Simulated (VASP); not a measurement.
A run of VASP 6.6.1:

Contents of INCAR:

```
SYSTEM = CoSn
PREC     = Accurate       ! precision mode
ENCUT    = 520            ! plane-wave cutoff, eV
EDIFF    = 1E-7           ! SCF threshold, eV
ISMEAR   = 0              ! smearing method
SIGMA    = 0.15           ! smearing width, eV
LREAL    = .False.        ! projectors in reciprocal space
LASPH    = .True.         ! aspherical terms in the spheres
NELM     = 100            ! most SCF steps
ALGO     = Fast           ! electronic algorithm
ISIF     = 2              ! what is computed and relaxed
LWAVE    = .False.        ! write WAVECAR
LCHARG   = .True.         ! write CHGCAR
GGA      = PS             ! functional
LELF     = .True.         ! ELF
LVHAR    = .True.       
NBANDS   = 44             ! bands
```

The input KPOINTS:

```
regular mesh
0
Gamma
  12 12 12
  0 0 0
```

File POSCAR:

```
CoSn
1.0
    5.2197158240      0.0000000000      0.0000000000
   -2.6098579120      4.5204065041      0.0000000000
    0.0000000000      0.0000000000      4.1684718855
Co Sn
3 3
Direct
    0.0000000000      0.5086211590      0.0000000000
    0.4913788410      0.4913788410      0.0000000000
    0.5086211590      0.0000000000      0.0000000000
    0.6666666667      0.3333333333      0.5000000000
    0.3333333333      0.6666666667      0.5000000000
    0.0000000000      0.0000000000      0.0000000000
```

Potentials or basis: VASP PAW PBE potentials, release 64 (Co, Sn_d).

Command:

```console
$ cat potpaw_PBE.64/Co/POTCAR potpaw_PBE.64/Sn_d/POTCAR > POTCAR
$ mpirun -np 1 vasp_std > vasp.out
```

Hardware: 1 thread of Intel(R) Xeon(R) Platinum 8259CL CPU @ 2.50GHz (Skylake/Cascade Lake), with other jobs on the host.

Question: How long does it take, and how much memory?

Answer: It took 15 min on 1 thread of Intel(R) Xeon(R) Platinum 8259CL CPU @ 2.50GHz (Skylake/Cascade Lake) (shared host), peak memory 0.55 GiB. Counts: scf iterations 18, k points 133.
